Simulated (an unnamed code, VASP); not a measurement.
One calculation of PbS, two programs

The input INCAR:

```
SYSTEM = PbS
ALGO = Normal ; EDIFF = 1E-7
ENCUT = 520 ; ISIF = 2
ISMEAR = 0 ; LASPH = .TRUE.
LCHARG = .FALSE. ; LREAL = .FALSE.
LWAVE = .FALSE. ; NBANDS = 28
NELM = 60 ; PREC = Accurate
SIGMA = 0.01
```

The input KPOINTS:

```
k-points
0
G
  4 4 2
  0 0 0
```

The input POSCAR:

```
PbS
1.0
    2.9405000000     -2.9000000000      0.0000000000
    2.9405000000      2.9000000000      0.0000000000
   -1.0800550000      0.0000000000     11.7092940000
Pb S
2 2
Direct
    0.7756000000      0.7756000000      0.6363800000
    0.2244000000      0.2244000000      0.3636200000
    0.2684000000      0.2684000000      0.5986000000
    0.7316000000      0.7316000000      0.4014000000
```

Input for the unnamed code:

```yaml
crystal:
  lattice:
    - [2.9405, -2.9, 0.0]
    - [2.9405, 2.9, 0.0]
    - [-1.080055, 0.0, 11.709294]
  atoms:
    - { symbol: Pb, position: [0.7756, 0.7756, 0.63638] }
    - { symbol: Pb, position: [0.2244, 0.2244, 0.36362] }
    - { symbol: S, position: [0.2684, 0.2684, 0.5986] }
    - { symbol: S, position: [0.7316, 0.7316, 0.4014] }
basis:
  ecutwfc: 476.19925930478996
  xc_grid: 1
kpoints:
  mp_grid:
    grid: [4, 4, 2]
    shift: [0.0, 0.0, 0.0]
hamiltonian:
  xc: lda
scf:
  occupations:
    method: fixed
output:
  eigenvalues: true
```

Alike in both runs: task single point; functional LDA; k mesh 4 × 4 × 2; no spin polarisation.

|  | VASP | unnamed code |
| --- | --- | --- |
| version | VASP 6.6.1 | unnamed code |
| potentials or method | VASP PAW LDA potentials, release 64 (Pb_d, S), cutoff 520 eV | plane waves, PAW |
| occupations | gaussian, width 0.01 eV | fixed |
| valence electrons in the cell | 40 | 40 |

```csv
,VASP,unnamed code,unnamed code less VASP
gap on the k mesh at the Fermi level (eV),1.18,1.18,+0.002
```

LDA's correlation is that of Perdew and Zunger in VASP and of Perdew and Wang (1992) in the unnamed code.

Neither program's run includes spin-orbit coupling.
